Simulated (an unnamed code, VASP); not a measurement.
**One calculation of Ga2PdS2, two programs**

Contents of INCAR:

```
SYSTEM = Ga2PdS2
PREC = Accurate ; ENCUT = 500
EDIFF = 1E-7 ; ISMEAR = 0
SIGMA = 0.15 ; LREAL = .False.
LASPH = .True. ; NELM = 120
ALGO = Normal ; ISIF = 3
LWAVE = .False. ; LCHARG = .False.
GGA = PE ; IBRION = 2
NSW = 36 ; EDIFFG = -0.08
GGA_COMPAT = .False. ; NELMIN = 4
```

KPOINTS

```
regular mesh
0
Gamma
  3 3 2
  0 0 0
```

File POSCAR:

```
Ga2PdS2
1.0
    4.5507823500      0.0000000000      0.0000000000
   -2.2753911700      3.9410931200      0.0000000000
    0.0000000000      0.0000000000      6.6199616400
Ga Pd S
2 1 2
Direct
    0.3333333300      0.6666666700      0.0000000000
    0.6666666700      0.3333333300      0.0000000000
    0.0000000000      0.0000000000      0.0000000000
    0.0000000000      0.0000000000      0.7243370100
    0.0000000000      0.0000000000      0.2756629900
```

Input for the unnamed code:

```yaml
crystal:
  lattice:
    - [4.55078235, 0.0, 0.0]
    - [-2.27539117, 3.94109312, 0.0]
    - [0.0, 0.0, 6.61996164]
  atoms:
    - { symbol: Ga, position: [0.33333333, 0.66666667, 0.0] }
    - { symbol: Ga, position: [0.66666667, 0.33333333, 0.0] }
    - { symbol: Pd, position: [0.0, 0.0, 0.0] }
    - { symbol: S, position: [0.0, 0.0, 0.72433701] }
    - { symbol: S, position: [0.0, 0.0, 0.27566299] }
basis:
  ecutwfc: 420
kpoints:
  mp_grid: { grid: [3, 3, 2] }
hamiltonian:
  xc: pbe
scf:
  occupations: { method: gaussian, width: 0.15 }
  lower_state_search: "off"
output:
  forces: true
  stress: true
  eigenvalues: true
relax:
  adjacent_minimum: "off"
  f_tol: 0.08
  max_steps: 16
  cell: { stress_tol: 0.8 }
```

Alike in both runs: task relaxation of cell and atoms; functional PBE; k mesh 3 × 3 × 2; occupations gaussian, width 0.15 eV; no spin polarisation.

|  | VASP | unnamed code |
| --- | --- | --- |
| version | VASP 6.6.1 | unnamed code |
| potentials or method | VASP PAW PBE potentials, release 64 (Ga_d, Pd, S) | scalar-relativistic, plane waves, PAW |
| plane-wave cutoff (eV) | 500 | 420 |
| valence electrons in the cell | 48 | 56 |

|  | VASP | unnamed code | unnamed code less VASP |
| --- | --- | --- | --- |
| gap on the k mesh at the Fermi level, each at its own relaxed structure (eV) | none | none | - |
| relaxed volume (Å³/atom) | 26.23 | 26.22 | -0.011 |
| relaxed length of the cell vector where the two differ most in proportion (Å) | 6.820 | 6.812 | -0.0075 |

A gap of «none» marks a metal or a gap that the smearing closes. VASP's potentials hold 48 valence electrons a cell and the unnamed code's 56, so a difference there can come from the potentials and not from the codes.

The k mesh is coarse, so the values compare programs but aren't converged.

How long it took:

|  | unnamed code | VASP |
| --- | --- | --- |
| wall time | 12 s | not given |
| run on | 1 thread | 1 core |
| processor | Intel Xeon 6975P-C (Granite Rapids) | Intel Xeon 8481C |
| launch command | `dft run input.yaml --threads 1 --pin off --max-ram 2560MiB --backend cpu --events-out ev --progress --plain --runs-dir out` | `mpirun -np 1 vasp_std > vasp.out` |

Each run was timed once on a shared host, so it is rough. The unnamed code's time covers its whole relaxation, of 9 steps. The unnamed code was a development build. These times show the scale of the cost.
